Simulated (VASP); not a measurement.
# CrNi (R-3m) in VASP: a series of runs, part 2 of 2

VASP 6.6.1. Earlier steps stand in the parts before.

## 3. Single point, PBE

File INCAR:

```
SYSTEM = CrNi
  PREC = Accurate
  ENCUT = 600
  EDIFF = 1E-6
  ISMEAR = 0
  SIGMA = 0.1
  LREAL = .FALSE.
  LASPH = .TRUE.
  NELM = 120
  ALGO = Normal
  ISIF = 2
  LWAVE = .FALSE.
  LCHARG = .FALSE.
  GGA = PE
  NBANDS = 18
  GGA_COMPAT = .FALSE.
```

File KPOINTS:

```
regular mesh
0
G
  6 6 6
  0 0 0
```

File POSCAR:

```
CrNi
1.0
    1.2444927944      0.7185082499      4.1478027932
   -1.2444927944      0.7185082499      4.1478027932
    0.0000000000     -1.4370164998      4.1478027932
Cr Ni
1 1
Direct
    0.0000000000      0.0000000000      0.0000000000
    0.5000000000      0.5000000000      0.5000000000
```

Potentials or basis: VASP PAW PBE potentials, release 64 (Cr_pv, Ni).

On the command line:

```sh
$ cat potpaw_PBE.64/Cr_pv/POTCAR potpaw_PBE.64/Ni/POTCAR > POTCAR
$ mpirun -np 1 vasp_std > vasp.out
```

OUTCAR:

```text
SYSTEM = CrNi
   PREC = Accurate
   ENCUT = 600
   EDIFF = 1E-6
   ISMEAR = 0
   LREAL = .FALSE.
   LASPH = .TRUE.
   NELM = 120
   ISIF = 2
   GGA = PE

 ion  position               nearest neighbor table
   1  0.000  0.000  0.000-   2 2.52   2 2.52   2 2.52   2 2.52   2 2.52   2 2.52
   2  0.500  0.500  0.500-   1 2.52   1 2.52   1 2.52   1 2.52   1 2.52   1 2.52

  LATTYP: Found a trigonal (rhomboedric) cell.
 ALAT       =     4.3896793085
 COS(alpha) =     0.8392506664

  Lattice vectors:

 A1 = (   1.2444927944,   0.7185082499,   4.1478027932)
 A2 = (  -1.2444927944,   0.7185082499,   4.1478027932)
 A3 = (   0.0000000000,  -1.4370164998,   4.1478027932)

Analysis of symmetry for initial positions (statically):
=====================================================================
 Subroutine PRICEL returns:
 Original cell was already a primitive cell.

 Routine SETGRP: Setting up the symmetry group for a
 trigonal (rhombohedral) supercell.

 Subroutine GETGRP returns: Found 12 space group operations
 (whereof 12 operations were pure point group operations)
 out of a pool of 12 trial point group operations.

The static configuration has the point symmetry D_3d.

Analysis of symmetry for dynamics (positions and initial velocities):
=====================================================================
 Subroutine PRICEL returns:
 Original cell was already a primitive cell.

 Routine SETGRP: Setting up the symmetry group for a
 trigonal (rhombohedral) supercell.

 Subroutine GETGRP returns: Found 12 space group operations
 (whereof 12 operations were pure point group operations)
 out of a pool of 12 trial point group operations.

The dynamic configuration has the point symmetry D_3d.

 Subroutine INISYM returns: Found 12 space group operations
 (whereof 12 operations are pure point group operations),
 and found     1 'primitive' translations

----------------------------------------------------------------------------------------

                                     Primitive cell

  volume of cell :      22.2533

  direct lattice vectors                    reciprocal lattice vectors
     1.244492794  0.718508250  4.147802793     0.401770104  0.231962078  0.080363834
    -1.244492794  0.718508250  4.147802793    -0.401770104  0.231962078  0.080363834
     0.000000000 -1.437016500  4.147802793     0.000000000 -0.463924156  0.080363834

  length of vectors
     4.389679309  4.389679309  4.389679309     0.470833270  0.470833270  0.470833270

  position of ions in fractional coordinates (direct lattice)
     0.000000000  0.000000000  0.000000000
     0.500000000  0.500000000  0.500000000

  ion indices of the primitive-cell ions
   primitive index   ion index
                 1           1
                 2           2

----------------------------------------------------------------------------------------

 KPOINTS: regular mesh

Automatic generation of k-mesh.
 Grid dimensions read from file:
 generate k-points for:    6    6    6

 Generating k-lattice:

  Cartesian coordinates                     Fractional coordinates (reciprocal lattice)
     0.066961684  0.038660346  0.013393972     0.166666667  0.000000000  0.000000000
    -0.066961684  0.038660346  0.013393972     0.000000000  0.166666667  0.000000000
     0.000000000 -0.077320693  0.013393972     0.000000000  0.000000000  0.166666667

  Length of vectors
     0.078472212  0.078472212  0.078472212

  Shift w.r.t. Gamma in fractional coordinates (k-lattice)
     0.000000000  0.000000000  0.000000000

 Subroutine IBZKPT returns following result:
 ===========================================

 Found     32 irreducible k-points:

 Following reciprocal coordinates:
            Coordinates               Weight
  0.000000  0.000000  0.000000      1.000000
  0.166667  0.000000 -0.000000      6.000000
  0.333333  0.000000 -0.000000      6.000000
  0.500000  0.000000 -0.000000      3.000000
  0.166667  0.166667 -0.000000      6.000000
  0.333333  0.166667 -0.000000     12.000000
[... 16 lines left out ...]
  0.500000  0.500000  0.166667      6.000000
 -0.333333  0.500000  0.166667     12.000000
 [... further k-points ...]
   k-points           NKPTS =     32   k-points in BZ     NKDIM =     32   number of bands    NBANDS=     18
   number of dos      NEDOS =    301   number of ions     NIONS =      2
   total plane-waves  NPLWV =  46656
   dimension x,y,z NGX =    36 NGY =   36 NGZ =   36
   dimension x,y,z NGXF=    72 NGYF=   72 NGZF=   72
   ions per type =               1   1
   NGX,Y,Z   is equivalent  to a cutoff of  13.63, 13.63, 13.63 a.u.
   NGXF,Y,Z  is equivalent  to a cutoff of  27.27, 27.27, 27.27 a.u.
 SYSTEM =  CrNi
   PREC   = accura    normal or accurate (medium, high low for compatibility)
   ISTART =      0    job   : 0-new  1-cont  2-samecut
   ICHARG =      2    charge: 1-file 2-atom 10-const
   ISPIN  =      1    spin polarized calculation?
   LNONCOLLINEAR =      F non collinear calculations
   LSORBIT =      F    spin-orbit coupling
   LASPH  =      T    aspherical Exc in radial PAW
   ENCUT  =  600.0 eV  44.10 Ry    6.64 a.u.   8.77  8.77  8.77*2*pi/ulx,y,z
   NELM   =    120;   NELMIN=  2; NELMDL= -5     # of ELM steps
   EDIFF  = 0.1E-05   stopping-criterion for ELM
   LREAL  =      F    real-space projection
   EDIFFG = 0.1E-04   stopping-criterion for IOM
   NSW    =      0    number of steps for IOM
   IBRION =     -1    ionic relax: 0-MD 1-quasi-New 2-CG
   NFREE  =      0    steps in history (QN), initial steepest desc. (CG)
   ISIF   =      2    stress and relaxation
   ISYM   =      2    0-nonsym 1-usesym 2-fastsym
   POTIM  = 0.5000    time-step for ionic-motion
   TEBEG  =    0.0;   TEEND  =   0.0 temperature during run
   PSTRESS=    0.0 pullay stress
   NELECT =      22.0000    total number of electrons
   NUPDOWN=      -1.0000    fix difference up-down
   EMIN   =  10.00;   EMAX   =-10.00  energy-range for DOS
   EFERMI =   0.00;   METHOD = LEGACY
   ISMEAR =     0;   SIGMA  =   0.10  broadening in eV -4-tet -1-fermi 0-gaus
   EFERMI_NEDOS =   21; number of points for ismear=-14 and -15
   IALGO  =     38    algorithm
   IMIX   =      4    mixing-type and parameters
     AMIX     =   0.40;   BMIX     =  1.00
     AMIX_MAG =   1.60;   BMIX_MAG =  1.00
  volume/ion in A,a.u.               =      11.13        75.09
  Fermi-wavevector in a.u.,A,eV,Ry     =   1.630865  3.081887 36.187676  2.659719
  Thomas-Fermi vector in A             =   2.723095
   LORBIT       =      0    0 simple, 1 ext, 2 COOP (PROOUT), +10 PAW based schemes
   GGA     = PE    functional components
   LHFCALC =     F    Hartree Fock is set to
   AEXX    =    0.0000 exact exchange contribution
   IVDW    =     0    specifies the selected vdW correction
   LEPSILON=     F    determine dielectric tensor
   LRPA    =     F    only Hartree local field effects (RPA)
 non-spin polarized calculation
 Gauss-broadening in eV      SIGMA  =   0.10
  energy-cutoff  :      600.00
  volume of cell :       22.25
 maximum number of plane-waves:       758
   NGX = 17   NGY = 17   NGZ = 17

 number of electron      22.0000002 magnetization

 Free energy of the ion-electron system (eV)
  ---------------------------------------------------
  ext. energy  EPLUGINS =         0.00000000
  ---------------------------------------------------
  free energy    TOTEN  =       -14.69307055 eV

  energy without entropy =      -14.67947986  energy(sigma->0) =      -14.68627521

 E-fermi :  10.3880     XC(G=0): -13.5186

 val. band max:       10.3725703301   @ k =  -0.1667   0.3333   0.1667
 cond. band min:      10.4496986272   @ k =   0.5000   0.5000  -0.0000
 fundamental gap:      0.0771282970
 Fermi energy:        10.3880492619

 k-point     1 :       0.0000    0.0000    0.0000
  band No.  band energies     occupation
      1     -32.8531      2.00000
      2     -32.2094      2.00000
      3     -32.2094      2.00000
      4       1.7604      2.00000
      5       5.7292      2.00000
      6       8.2423      2.00000
[... 10 lines left out ...]
     17      17.8665      0.00000
     18      30.5319      0.00000

 k-point     2 :       0.1667    0.0000   -0.0000
  band No.  band energies     occupation
      1     -32.8215      2.00000
      2     -32.4218      2.00000
      3     -32.2575      2.00000
      4       2.7624      2.00000
      5       6.3645      2.00000
      6       7.8464      2.00000
[... 10 lines left out ...]
     17      18.1697      0.00000
     18      27.5657      0.00000
[... 442 lines left out ...]
 k-point    24 :      -0.3333    0.5000    0.1667
  band No.  band energies     occupation
      1     -32.9292      2.00000
      2     -32.7250      2.00000
      3     -32.5102      2.00000
      4       6.0873      2.00000
      5       6.3559      2.00000
      6       6.8134      2.00000
[... 10 lines left out ...]
     17      18.7792      0.00000
     18      21.9781      0.00000

 [... further k-points ...]
[... 5 lines left out ...]
  --------------------------------------------------------------------------------------
  -------------------------------------------------------------------------------------
  Total       -0.0423696     -0.0423696      0.6655901      0.0000000     -0.0000000      0.0000000
  in kB       -3.0505012     -3.0505012     47.9207896      0.0000000     -0.0000000      0.0000000
  external PRESSURE =      13.9399291 kB  Pullay stress =       0.0000000 kB

 VOLUME and BASIS-vectors are now :
 -----------------------------------------------------------------------------
  energy-cutoff  :      600.00
  volume of cell :       22.25
      direct lattice vectors                 reciprocal lattice vectors
     1.244492794  0.718508250  4.147802793     0.401770104  0.231962078  0.080363834
    -1.244492794  0.718508250  4.147802793    -0.401770104  0.231962078  0.080363834
     0.000000000 -1.437016500  4.147802793     0.000000000 -0.463924156  0.080363834

 POSITION                                       TOTAL-FORCE (eV/Angst)
 -----------------------------------------------------------------------------------
      0.00000      0.00000      0.00000         0.000000      0.000000     -0.000000
      0.00000      0.00000      6.22170        -0.000000     -0.000000      0.000000
 -----------------------------------------------------------------------------------
    total drift:                                0.000000     -0.000000      0.000000

  FREE ENERGIE OF THE ION-ELECTRON SYSTEM (eV)
  ---------------------------------------------------
  free  energy   TOTEN  =       -14.6930705538 eV

  energy  without entropy=      -14.6794798592  energy(sigma->0) =      -14.68627521
```

OSZICAR:

```text
N       E                     dE             d eps       ncg     rms          rms(c)
DAV:   1     0.165449444073E+03    0.16545E+03   -0.12602E+04  1184   0.181E+03
DAV:   2    -0.119978282141E+02   -0.17745E+03   -0.17210E+03  1156   0.365E+02
DAV:   3    -0.175439893926E+02   -0.55462E+01   -0.54619E+01  1264   0.808E+01
DAV:   4    -0.176092700578E+02   -0.65281E-01   -0.65206E-01  1386   0.834E+00
DAV:   5    -0.176108809285E+02   -0.16109E-02   -0.16107E-02  1304   0.131E+00    0.166E+01
DAV:   6    -0.185587527532E+02   -0.94787E+00   -0.44535E+01  1234   0.999E+01    0.199E+01
DAV:   7    -0.159009116232E+02    0.26578E+01   -0.22193E+01  1410   0.658E+01    0.162E+01
DAV:   8    -0.150427909918E+02    0.85812E+00   -0.18216E+01  1492   0.438E+01    0.635E+00
DAV:   9    -0.147094919206E+02    0.33330E+00   -0.10869E+00  1418   0.134E+01    0.131E+00
DAV:  10    -0.146985689283E+02    0.10923E-01   -0.45866E-02  1264   0.224E+00    0.872E-01
DAV:  11    -0.146932253847E+02    0.53435E-02   -0.23737E-02  1370   0.195E+00    0.228E-01
DAV:  12    -0.146931275978E+02    0.97787E-04   -0.15695E-03  1518   0.515E-01    0.898E-02
DAV:  13    -0.146930752756E+02    0.52322E-04   -0.22111E-04  1486   0.164E-01    0.227E-02
DAV:  14    -0.146930723162E+02    0.29594E-05   -0.12527E-05  1488   0.441E-02    0.828E-03
DAV:  15    -0.146930707876E+02    0.15286E-05   -0.52253E-07   636   0.775E-03    0.427E-03
DAV:  16    -0.146930705538E+02    0.23376E-06   -0.43166E-07   606   0.894E-03
   1 F= -.14693071E+02 E0= -.14686275E+02  d E =-.135907E-01
```

Run time: 27 s. Hardware: 1 thread of Intel Xeon 8481C, shared host; peak memory 0.21 GiB.

Results:

| Property | Result |
| --- | --- |
| Free energy | -14.6931 eV |
| Pressure | 1.4 GPa |
| Band gap on the k mesh | zero (bands 11 and 12 overlap by 0.94 eV) |

Stress tensor (GPa, compression positive):
```
-0.31  0.00  0.00
 0.00 -0.31  0.00
 0.00  0.00  4.79
```

Levels at points of the mesh, in eV from the Fermi level:
| k point | band 9 | band 10 | band 11 | band 12 | band 13 | band 14 |
| --- | --- | --- | --- | --- | --- | --- |
| (0.00, 0.00, 0.00) | -1.61 | -1.61 | -0.21 | -0.05 | -0.05 | 1.60 |
| (0.50, 0.00, 0.00) | -1.60 | -1.11 | -0.36 | 0.64 | 2.68 | 2.84 |
| (0.50, 0.50, 0.00) | -0.37 | 0.06 | 0.16 | 1.32 | 1.58 | 2.69 |
| (0.50, 0.50, 0.50) | -1.71 | -1.25 | -1.25 | -0.38 | -0.38 | 1.33 |

Caveat: the k points lie up to 0.49 Å⁻¹ apart, too coarse for converged energies and pressures of a metal; an empty level that is flat over the whole mesh can mark a ghost state of the potentials, or a narrow d or f band; the run has no spin polarisation.

The gap in the log of VASP goes by the Fermi energy; the results here count the filled bands.